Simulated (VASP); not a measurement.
Ho2O:

```
Ho O
1.0
     0.00000    2.56452    7.81068
     1.53902    0.00000    7.81068
     1.53902    2.56452    0.00000
Ho O
2 1
Direct
  0.33506 0.33506 0.66494
  0.66494 0.66494 0.33506
  0.00000 0.00000 0.00000
```

The cell was generated, and may not be a known phase.

* Program: VASP 6.6.1
* Task: relaxation of cell and atoms
* Functional: PBE
* Potentials or basis: VASP PAW PBE potentials, release 64 (Ho_3, O), 4f in core
* Cutoff: 600 eV
* k mesh: 7 × 7 × 7
* Occupations: gaussian, width 0.2 eV
* Spin: no spin polarisation

At the start: pressure 7.2 GPa; volume 20.55 Å³/atom.

Q: How do energy, volume and symmetry change on relaxing?

A: Over 13 steps the energy falls by 1970.8 meV/atom and the volume is 20.97 Å³/atom (+2.0 %); space group Fmmm (No. 69, to 0.1 Å) before and after.

The path:
```tsv
step	energy change (eV)	largest force (eV/Å)	pressure (GPa)	volume (Å³)
1	0.0000	3.5696	7.15	61.66
2	-4.4153	3.9333	-7.17	68.01
3	-4.9212	3.1675	-8.34	69.14
4	-4.9579	2.9814	-8.45	69.32
5	-5.5095	0.9782	5.96	59.40
6	-5.6463	0.5700	-0.56	62.19
7	-5.6472	0.4608	-0.13	61.96
8	-5.8781	0.0569	1.10	61.35
9	-5.8990	0.0169	1.97	60.92
10	-5.8999	0.0153	1.85	60.98
11	-5.9063	0.1983	-0.99	63.29
12	-5.9086	0.1375	-0.05	62.48
13	-5.9124	0.0465	-0.05	62.91
```

Final structure:
```
Ho O
1.0
     0.00000    3.00227    6.20790
     1.68777    0.00000    6.20790
     1.68777    3.00227    0.00000
Ho O
2 1
Direct
  0.36787 0.36787 0.63213
  0.63213 0.63213 0.36787
  0.00000 0.00000 0.00000
```

Caveat: a cell axis changed by over 15 % at a fixed basis, so the end point is rough; the run has no spin polarisation; the relaxation stopped at a loose force limit of 0.08 eV/Å, so its end isn't a converged minimum.

The PBE cell relaxation behind this (3 atoms in its input) needed 17 min on one MPI rank of Intel Xeon 6975P-C (Granite Rapids). Command: `mpirun -np 1 vasp_std > vasp.out`. The host was shared with other jobs.
